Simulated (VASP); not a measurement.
# Tb4WO (P-3m1) in VASP: a series of runs

Runs on Tb4WO. Level: PBE. Tasks: relaxation of cell and atoms.

Program: VASP 6.6.1. These are calculated values, not measurements. Logs are shortened: lines on timing, memory, paths and dates and some standing lists are left out, and cuts for length are marked.

**1. The cell of the first run**

The structure is trigonal, space group P-3m1 (No. 164). Conventional cell: a = 3.499 Å, b = 3.499 Å, c = 13.246 Å, α = 90.00°, β = 90.00°, γ = 120.00°. Tb (site symmetry 3m) has 3 W at 2.59 Å and 6 Tb at 3.50 Å within 3.5 Å. Tb (site symmetry 3m) has 3 O at 2.64 Å and 6 Tb at 3.50 Å within 3.5 Å. Within 3.5 Å of W (site symmetry -3m) lie 6 Tb at 2.59 Å and 6 W at 3.50 Å. O (site symmetry -3m) has 6 Tb at 2.64 Å and 6 O at 3.50 Å within 3.5 Å.

The cell was generated, and may not be a known phase.

**2. Relaxation of cell and atoms, PBE**

The input, INCAR:

```
ALGO     = Normal         # electronic algorithm
EDIFF    = 1E-7           # SCF threshold, eV
EDIFFG   = -0.08          # ionic threshold
ENCUT    = 600            # plane-wave cutoff, eV
GGA      = PE             # functional
GGA_COMPAT= F            
IBRION   = 2              # ionic algorithm
ISIF     = 3              # what is computed and relaxed
ISMEAR   = 0              # smearing method
LASPH    = T              # aspherical terms in the spheres
LCHARG   = F              # write CHGCAR
LMAXMIX  = 6              # l up to which the mixer works
LREAL    = F              # projectors in reciprocal space
LWAVE    = F              # write WAVECAR
NELM     = 200            # most SCF steps
NELMIN   = 4            
NSW      = 36             # ionic steps
PREC     = Accurate       # precision mode
SIGMA    = 0.2            # smearing width, eV
```

The input, KPOINTS:

```
k-points
0
Gamma
  5 5 2
```

The input, POSCAR:

```
Tb4WO
1.0
    3.4990826000      0.0000000000      0.0000000000
   -1.7495413000      3.0302944200      0.0000000000
    0.0000000000      0.0000000000     13.2459412400
Tb W O
4 1 1
Direct
    0.3333333300      0.6666666700      0.8780300000
    0.3333333300      0.6666666700      0.3713200100
    0.6666666700      0.3333333300      0.6286799900
    0.6666666700      0.3333333300      0.1219700000
    0.0000000000      0.0000000000      0.0000000000
    0.0000000000      0.0000000000      0.5000000000
```

Potentials or basis: VASP PAW PBE potentials, release 64 (Tb_3, W_sv, O), 4f in core.

On the command line:

```sh
$ cat potpaw_PBE.64/Tb_3/POTCAR potpaw_PBE.64/W_sv/POTCAR potpaw_PBE.64/O/POTCAR > POTCAR
$ mpirun -np 1 vasp_std > vasp.out
```

OUTCAR:

```text
EDIFF = 1E-7
   EDIFFG = -0.08
   ENCUT = 600
   GGA = PE
   IBRION = 2
   ISIF = 3
   ISMEAR = 0
   LASPH = T
   LREAL = F
   NELM = 200
   NELMIN = 4
   NSW = 36
   PREC = Accurate

 ion  position               nearest neighbor table
   1  0.333  0.667  0.878-   5 2.59   5 2.59   5 2.59   4 3.81   4 3.81   4 3.81
   2  0.333  0.667  0.371-   6 2.64   6 2.64   6 2.64
   3  0.667  0.333  0.629-   6 2.64   6 2.64   6 2.64
   4  0.667  0.333  0.122-   5 2.59   5 2.59   5 2.59   1 3.81   1 3.81   1 3.81
   5  0.000  0.000  0.000-   1 2.59   4 2.59   1 2.59   4 2.59   4 2.59   1 2.59
   6  0.000  0.000  0.500-   2 2.64   3 2.64   2 2.64   3 2.64   3 2.64   2 2.64

  LATTYP: Found a hexagonal cell.
 ALAT       =     3.4990826000
 C/A-ratio  =     3.7855468859

  Lattice vectors:

 A1 = (   3.4990826000,   0.0000000000,   0.0000000000)
 A2 = (  -1.7495413000,   3.0302944200,   0.0000000000)
 A3 = (   0.0000000000,   0.0000000000,  13.2459412400)

Analysis of symmetry for initial positions (statically):
=====================================================================
 Subroutine PRICEL returns:
 Original cell was already a primitive cell.

 Routine SETGRP: Setting up the symmetry group for a
 hexagonal supercell.

 Subroutine GETGRP returns: Found 12 space group operations
 (whereof 12 operations were pure point group operations)
 out of a pool of 24 trial point group operations.

The static configuration has the point symmetry D_3d.

Analysis of symmetry for dynamics (positions and initial velocities):
=====================================================================
 Subroutine PRICEL returns:
 Original cell was already a primitive cell.

 Routine SETGRP: Setting up the symmetry group for a
 hexagonal supercell.

 Subroutine GETGRP returns: Found 12 space group operations
 (whereof 12 operations were pure point group operations)
 out of a pool of 24 trial point group operations.

The dynamic configuration has the point symmetry D_3d.

 Subroutine INISYM returns: Found 12 space group operations
 (whereof 12 operations are pure point group operations),
 and found     1 'primitive' translations

----------------------------------------------------------------------------------------

                                     Primitive cell

  volume of cell :     140.4500

  direct lattice vectors                    reciprocal lattice vectors
     3.499082600  0.000000000  0.000000000     0.285789195  0.165000469  0.000000000
    -1.749541300  3.030294420  0.000000000     0.000000000  0.330000938  0.000000000
     0.000000000  0.000000000 13.245941240     0.000000000  0.000000000  0.075494824

  length of vectors
     3.499082600  3.499082599 13.245941240     0.330000938  0.330000938  0.075494824

  position of ions in fractional coordinates (direct lattice)
     0.333333330  0.666666670  0.878030000
     0.333333330  0.666666670  0.371320010
     0.666666670  0.333333330  0.628679990
     0.666666670  0.333333330  0.121970000
     0.000000000  0.000000000  0.000000000
     0.000000000  0.000000000  0.500000000

  ion indices of the primitive-cell ions
   primitive index   ion index
                 1           1
                 2           2
                 3           3
                 4           4
                 5           5
                 6           6

----------------------------------------------------------------------------------------

 KPOINTS: k-points

Automatic generation of k-mesh.
 Grid dimensions read from file:
 generate k-points for:    5    5    2

 Generating k-lattice:

  Cartesian coordinates                     Fractional coordinates (reciprocal lattice)
     0.057157839  0.033000094  0.000000000     0.200000000  0.000000000  0.000000000
     0.000000000  0.066000188  0.000000000     0.000000000  0.200000000  0.000000000
     0.000000000  0.000000000  0.037747412     0.000000000  0.000000000  0.500000000

  Length of vectors
     0.066000188  0.066000188  0.037747412

  Shift w.r.t. Gamma in fractional coordinates (k-lattice)
     0.000000000  0.000000000  0.000000000

 Subroutine IBZKPT returns following result:
 ===========================================

 Found     10 irreducible k-points:

 Following reciprocal coordinates:
            Coordinates               Weight
  0.000000  0.000000  0.000000      1.000000
  0.200000  0.000000  0.000000      6.000000
  0.400000  0.000000  0.000000      6.000000
  0.200000  0.200000  0.000000      6.000000
  0.400000  0.200000  0.000000      6.000000
  0.000000  0.000000  0.500000      1.000000
  0.200000  0.000000  0.500000      6.000000
  0.400000  0.000000  0.500000      6.000000
  0.200000  0.200000  0.500000      6.000000
  0.400000  0.200000  0.500000      6.000000
   k-points           NKPTS =     10   k-points in BZ     NKDIM =     10   number of bands    NBANDS=     33
   number of dos      NEDOS =    301   number of ions     NIONS =      6
   total plane-waves  NPLWV =  84672
   dimension x,y,z NGX =    28 NGY =   28 NGZ =  108
   dimension x,y,z NGXF=    56 NGYF=   56 NGZF=  216
   ions per type =               4   1   1
   NGX,Y,Z   is equivalent  to a cutoff of  13.30, 13.30, 13.55 a.u.
   NGXF,Y,Z  is equivalent  to a cutoff of  26.61, 26.61, 27.11 a.u.
 SYSTEM =  unknown system
   PREC   = accura    normal or accurate (medium, high low for compatibility)
   ISTART =      0    job   : 0-new  1-cont  2-samecut
   ICHARG =      2    charge: 1-file 2-atom 10-const
   ISPIN  =      1    spin polarized calculation?
   LNONCOLLINEAR =      F non collinear calculations
   LSORBIT =      F    spin-orbit coupling
   LASPH  =      T    aspherical Exc in radial PAW
   ENCUT  =  600.0 eV  44.10 Ry    6.64 a.u.   6.99  6.99 26.46*2*pi/ulx,y,z
   NELM   =    200;   NELMIN=  4; NELMDL= -5     # of ELM steps
   EDIFF  = 0.1E-06   stopping-criterion for ELM
   LREAL  =      F    real-space projection
   EDIFFG = -.8E-01   stopping-criterion for IOM
   NSW    =     36    number of steps for IOM
   IBRION =      2    ionic relax: 0-MD 1-quasi-New 2-CG
   NFREE  =      1    steps in history (QN), initial steepest desc. (CG)
   ISIF   =      3    stress and relaxation
   ISYM   =      2    0-nonsym 1-usesym 2-fastsym
   POTIM  = 0.5000    time-step for ionic-motion
   TEBEG  =    0.0;   TEEND  =   0.0 temperature during run
   PSTRESS=    0.0 pullay stress
   NELECT =      56.0000    total number of electrons
   NUPDOWN=      -1.0000    fix difference up-down
   EMIN   =  10.00;   EMAX   =-10.00  energy-range for DOS
   EFERMI =   0.00;   METHOD = LEGACY
   ISMEAR =     0;   SIGMA  =   0.20  broadening in eV -4-tet -1-fermi 0-gaus
   EFERMI_NEDOS =   21; number of points for ismear=-14 and -15
   IALGO  =     38    algorithm
   IMIX   =      4    mixing-type and parameters
     AMIX     =   0.40;   BMIX     =  1.00
     AMIX_MAG =   1.60;   BMIX_MAG =  1.00
  volume/ion in A,a.u.               =      23.41       157.97
  Fermi-wavevector in a.u.,A,eV,Ry     =   1.204935  2.276997 19.753863  1.451868
  Thomas-Fermi vector in A             =   2.340646
   LORBIT       =      0    0 simple, 1 ext, 2 COOP (PROOUT), +10 PAW based schemes
   GGA     = PE    functional components
   LHFCALC =     F    Hartree Fock is set to
   AEXX    =    0.0000 exact exchange contribution
   IVDW    =     0    specifies the selected vdW correction
   LEPSILON=     F    determine dielectric tensor
   LRPA    =     F    only Hartree local field effects (RPA)
 conjugate gradient relaxation of ions
 non-spin polarized calculation
 Gauss-broadening in eV      SIGMA  =   0.20
  energy-cutoff  :      600.00
  volume of cell :      140.45
 maximum number of plane-waves:      4717
 NGX is ok and might be reduce to    28
   NGX = 13   NGY = 13   NGZ = 53

--------------------------------------- Ionic step        1  -------------------------------------------

 number of electron      55.9999999 magnetization

 Free energy of the ion-electron system (eV)
  ---------------------------------------------------
  ext. energy  EPLUGINS =         0.00000000
  ---------------------------------------------------
  free energy    TOTEN  =       -36.36682778 eV

  energy without entropy =      -36.24250091  energy(sigma->0) =      -36.30466435

------------------------ aborting loop because EDIFF is reached ----------------------------------------

  FORCE on cell =-STRESS in cart. coord.  units (eV):
  Direction    XX          YY          ZZ          XY          YZ          ZX
  --------------------------------------------------------------------------------------
  -------------------------------------------------------------------------------------
  Total        9.1924845      9.1924845      8.3666058     -0.0000000     -0.0000000      0.0000000
  in kB      104.8628471    104.8628470     95.4416728     -0.0000000     -0.0000000      0.0000000
  external PRESSURE =     101.7224556 kB  Pullay stress =       0.0000000 kB
[... 27 lines left out ...]
--------------------------------------- Ionic step        2  -------------------------------------------

 number of electron      56.0000008 magnetization

 E-fermi :   3.2550     XC(G=0):  -9.6939

 val. band max:        3.2485072080   @ k =   0.2000   0.2000   0.5000
 cond. band min:       3.2607679348   @ k =   0.4000   0.2000   0.0000
 fundamental gap:      0.0122607268
 Fermi energy:         3.2550024103

 k-point     1 :       0.0000    0.0000    0.0000
  band No.  band energies     occupation
      1     -69.9451      2.00000
      2     -34.2252      2.00000
      3     -34.2252      2.00000
      4     -34.0111      2.00000
      5     -20.4525      2.00000
      6     -20.3196      2.00000
[... 388 lines left out ...]
--------------------------------------- Ionic step        3  -------------------------------------------

 number of electron      55.9999996 magnetization

 E-fermi :   3.6482     XC(G=0):  -9.9640

 val. band max:        3.6427205725   @ k =   0.2000   0.2000   0.5000
 cond. band min:       3.6687300418   @ k =   0.4000   0.0000   0.5000
 fundamental gap:      0.0260094694
 Fermi energy:         3.6481834154

 k-point     1 :       0.0000    0.0000    0.0000
  band No.  band energies     occupation
      1     -69.2911      2.00000
      2     -33.6074      2.00000
      3     -33.6074      2.00000
      4     -33.4733      2.00000
      5     -19.9717      2.00000
      6     -19.8003      2.00000
[... 382 lines left out ...]
  FREE ENERGIE OF THE ION-ELECTRON SYSTEM (eV)
  ---------------------------------------------------
  free  energy   TOTEN  =       -37.7990124838 eV

  energy  without entropy=      -37.6304857273  energy(sigma->0) =      -37.71474911

[... ionic steps 4 to 8 ...]

--------------------------------------- Ionic step        9  -------------------------------------------

 number of electron      55.9999999 magnetization

------------------------ aborting loop because EDIFF is reached ----------------------------------------
[... 75 lines left out ...]
--------------------------------------- Ionic step       11  -------------------------------------------

 number of electron      56.0000000 magnetization

 Free energy of the ion-electron system (eV)
  ---------------------------------------------------
  ext. energy  EPLUGINS =         0.00000000
  ---------------------------------------------------
  free energy    TOTEN  =       -39.30554378 eV

  energy without entropy =      -39.12680426  energy(sigma->0) =      -39.21617402

 E-fermi :   4.6199     XC(G=0): -10.6791

 val. band max:        4.6022565820   @ k =   0.4000   0.2000   0.0000
 cond. band min:       4.6486257423   @ k =   0.0000   0.0000   0.0000
 fundamental gap:      0.0463691603
 Fermi energy:         4.6199476297

 k-point     1 :       0.0000    0.0000    0.0000
  band No.  band energies     occupation
      1     -68.8565      2.00000
      2     -33.0619      2.00000
      3     -33.0619      2.00000
      4     -32.9290      2.00000
      5     -19.0031      2.00000
      6     -17.9548      2.00000
[... 382 lines left out ...]
  FREE ENERGIE OF THE ION-ELECTRON SYSTEM (eV)
  ---------------------------------------------------
  free  energy   TOTEN  =       -39.3055437798 eV

  energy  without entropy=      -39.1268042643  energy(sigma->0) =      -39.21617402

 reached required accuracy - stopping structural energy minimisation
```

Run time: 14 min. Hardware: 1 thread of AMD EPYC 7R43 (Zen 3), shared host; peak memory 0.31 GiB.

What came out:

```yaml
Free_energy: -39.3055 eV
Relaxed_volume: 23.29 Å³/atom
Relaxed_cell: a = 3.470 Å, b = 3.470 Å, c = 13.403 Å, α = 90.00°, β = 90.00°, γ = 120.00°
Space_group_after_relaxing_to_0.1_Å: P-3m1 (No. 164)
Energy_gained_by_relaxing: 489.8 meV/atom
Ionic_steps: 11
Pressure_after_relaxing: 0.4 GPa
Largest_force_after_relaxing: 0.065 eV/Å
Band_gap_on_the_k_mesh: zero (bands 28 and 29 overlap by 0.09 eV)
```

Forces in eV/Å, atoms in the order of the input:
```
Tb   0.000  0.000  0.065
Tb   0.000  0.000 -0.016
Tb   0.000  0.000  0.016
Tb   0.000  0.000 -0.065
W    0.000  0.000  0.000
O    0.000  0.000  0.000
```

Stress tensor (GPa, compression positive):
```
0.48 0.00 0.00
0.00 0.48 0.00
0.00 0.00 0.36
```

The path:
```tsv
step	energy change (eV)	largest force (eV/Å)	pressure (GPa)	volume (Å³)
1	0.0000	5.2691	10.17	140.45
2	-1.1569	1.4467	-8.64	172.88
3	-1.4322	1.4184	-4.64	161.30
4	-2.1683	1.2471	-2.92	151.49
5	-2.6409	0.2676	7.63	127.88
6	-2.7828	0.6710	2.18	136.59
7	-2.7957	0.5462	3.24	134.55
8	-2.9125	0.3526	-0.62	140.57
9	-2.9172	0.2783	-0.03	139.47
10	-2.9337	0.1453	0.21	139.63
11	-2.9387	0.0651	0.44	139.76
```

Final structure:
```yaml
crystal:
  lattice:
    - [3.46997, 0.00000, 0.00000]
    - [-1.73498, 3.00508, 0.00000]
    - [0.00000, 0.00000, 13.40316]
  atoms:
    - { symbol: Tb, position: [0.33333, 0.66667, 0.83623] }
    - { symbol: Tb, position: [0.33333, 0.66667, 0.39754] }
    - { symbol: Tb, position: [0.66667, 0.33333, 0.60246] }
    - { symbol: Tb, position: [0.66667, 0.33333, 0.16377] }
    - { symbol: W, position: [0.00000, 0.00000, 0.00000] }
    - { symbol: O, position: [0.00000, 0.00000, 0.50000] }
```

Caveat: the k points lie up to 0.42 Å⁻¹ apart in the final cell; spin-orbit coupling is left out, which moves the levels of the heavy elements; the 4f electrons are frozen in the core, so they carry no moment and show no levels; the run has no spin polarisation; the relaxation stopped at a loose force limit of 0.08 eV/Å, so its end isn't a converged minimum.

**3. Relaxation of cell and atoms, PBE**

The input, INCAR:

```
SYSTEM = Tb4WO
PREC     = Accurate       ! precision mode
ENCUT    = 600            ! plane-wave cutoff, eV
EDIFF    = 1E-7           ! SCF threshold, eV
ISMEAR   = 0              ! smearing method
SIGMA    = 0.2            ! smearing width, eV
LREAL    = .False.        ! projectors in reciprocal space
LASPH    = .True.         ! aspherical terms in the spheres
NELM     = 200            ! most SCF steps
ALGO     = Normal         ! electronic algorithm
ISIF     = 3              ! what is computed and relaxed
LWAVE    = .False.        ! write WAVECAR
LCHARG   = .False.        ! write CHGCAR
GGA      = PE             ! functional
IBRION   = 2              ! ionic algorithm
NSW      = 36             ! ionic steps
EDIFFG   = -0.08          ! ionic threshold
GGA_COMPAT= .False.      
NELMIN   = 4            
LMAXMIX  = 6              ! l up to which the mixer works
```

The input, KPOINTS:

```
regular mesh
0
Gamma
  5 5 2
  0 0 0
```

POSCAR: that of step 2 with these lines changed.

```diff
@@ -12,3 +12,3 @@
     0.6666666700      0.3333333300      0.1219700000
+    0.0000000000      0.0000000000      0.5000000000
     0.0000000000      0.0000000000      0.0000000000
-    0.0000000000      0.0000000000      0.5000000000
```

Potentials or basis: VASP PAW PBE potentials, release 64 (Tb_3, W_sv, O), 4f in core.

On the command line:

```sh
$ cat potpaw_PBE.64/Tb_3/POTCAR potpaw_PBE.64/W_sv/POTCAR potpaw_PBE.64/O/POTCAR > POTCAR
$ mpirun -np 1 vasp_std > vasp.out
```

It took 11 min on 1 thread of AMD EPYC 7R43 (Zen 3), shared host; peak memory 0.31 GiB.

Results (log left out):

```yaml
Free_energy: -39.3069 eV
Relaxed_volume: 23.36 Å³/atom
Relaxed_cell: a = 3.478 Å, b = 3.478 Å, c = 13.382 Å, α = 90.00°, β = 90.00°, γ = 120.00°
Space_group_after_relaxing_to_0.1_Å: P-3m1 (No. 164)
Energy_gained_by_relaxing: 317.3 meV/atom
Ionic_steps: 10
Pressure_after_relaxing: 0.2 GPa
Largest_force_after_relaxing: 0.067 eV/Å
Band_gap_on_the_k_mesh: zero (bands 28 and 29 overlap by 0.09 eV)
```

Forces on the atoms (eV/Å):
```
Tb   0.000  0.000  0.013
Tb   0.000  0.000  0.067
Tb   0.000  0.000 -0.067
Tb   0.000  0.000 -0.013
W    0.000  0.000  0.000
O    0.000  0.000  0.000
```

The path:
| step | energy change (eV) | largest force (eV/Å) | pressure (GPa) | volume (Å³) |
| --- | --- | --- | --- | --- |
| 1 | 0.0000 | 4.0757 | 7.36 | 140.45 |
| 2 | -0.8282 | 1.2361 | -6.77 | 163.46 |
| 3 | -0.9146 | 1.2823 | -4.12 | 157.12 |
| 4 | -1.4763 | 1.0049 | -2.41 | 148.72 |
| 5 | -1.8438 | 0.2864 | 2.86 | 135.35 |
| 6 | -1.8485 | 0.3581 | 2.11 | 136.70 |
| 7 | -1.8966 | 0.2073 | -0.65 | 141.25 |
| 8 | -1.8983 | 0.2128 | -0.24 | 140.51 |
| 9 | -1.9033 | 0.0802 | 0.06 | 140.27 |
| 10 | -1.9038 | 0.0672 | 0.24 | 140.15 |

Final structure:
```xyz
6
Lattice="3.4776 0.0000 0.0000 -1.7388 3.0117 0.0000 0.0000 0.0000 13.3820" Properties=species:S:1:pos:R:3 pbc="T T T"
Tb    0.0000    2.0078   12.0087
Tb    0.0000    2.0078    4.5029
Tb    1.7388    1.0039    8.8791
Tb    1.7388    1.0039    1.3733
W     0.0000    0.0000    6.6910
O     0.0000    0.0000    0.0000
```

Levels at points of the mesh, in eV from the Fermi level:
```csv
k point,band 24,band 25,band 26,band 27,band 28,band 29,band 30,band 31,band 32,band 33
"(0.00, 0.00, 0.00)",-2.26,-0.71,-0.43,-0.43,0.02,0.02,0.57,1.11,1.70,1.70
"(0.00, 0.00, 0.50)",-1.93,-1.08,-0.42,-0.42,0.02,0.02,0.80,0.96,1.66,1.66
```

Caveat: the k points lie up to 0.42 Å⁻¹ apart in the final cell; spin-orbit coupling is left out, which moves the levels of the heavy elements; the 4f electrons are frozen in the core, so they carry no moment and show no levels; the run has no spin polarisation; the relaxation stopped at a loose force limit of 0.08 eV/Å, so its end isn't a converged minimum.

The gap in the log of VASP goes by the Fermi energy; the results here count the filled bands.